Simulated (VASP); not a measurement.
A run of VASP 6.6.1 is set up as follows.

Contents of INCAR:

```
PREC     = Accurate       # precision mode
ENCUT    = 500            # plane-wave cutoff, eV
EDIFF    = 1E-6           # SCF threshold, eV
ISMEAR   = -1             # smearing method
SIGMA    = 0.15           # smearing width, eV
LREAL    = False          # projectors in reciprocal space
LASPH    = True           # aspherical terms in the spheres
NELM     = 120            # most SCF steps
ALGO     = Normal         # electronic algorithm
ISIF     = 2              # what is computed and relaxed
LWAVE    = False          # write WAVECAR
LCHARG   = False          # write CHGCAR
GGA      = CA             # functional
NBANDS   = 30             # bands
GGA_COMPAT= False
```

Contents of KPOINTS:

```
Automatic mesh
0
Gamma
  8 8 8
```

File POSCAR:

```
CdAg3
1.0
    5.1038550000      0.0000000000      0.0000000000
    1.7234764627      4.8040571129      0.0000000000
   -3.4136657912     -2.4020285986      2.9370870499
Cd Ag
1 3
Direct
    0.0000000000      0.0000000000      0.0000000000
    0.7500000000      0.2500000000      0.5000000000
    0.2500000000      0.7500000000      0.5000000000
    0.5000000000      0.5000000000      0.0000000000
```

Potentials or basis: VASP PAW LDA potentials, release 64 (Cd, Ag).

Run with:

```console
$ cat potpaw_LDA.64/Cd/POTCAR potpaw_LDA.64/Ag/POTCAR > POTCAR
$ mpirun -np 1 vasp_std > vasp.out
```

(1) What does it give for the pressure?

(2) Predict the band gap on the k mesh.

## Answers

(1) -7.5 GPa.

(2) zero (an odd number of electrons rules out a gap without spin polarisation).

Caveat: the cell stands under tension.

The LDA single point behind this (4 atoms in its input) needed 95 s of wall time on one MPI rank of Intel Xeon 8481C. The host was shared with other jobs.
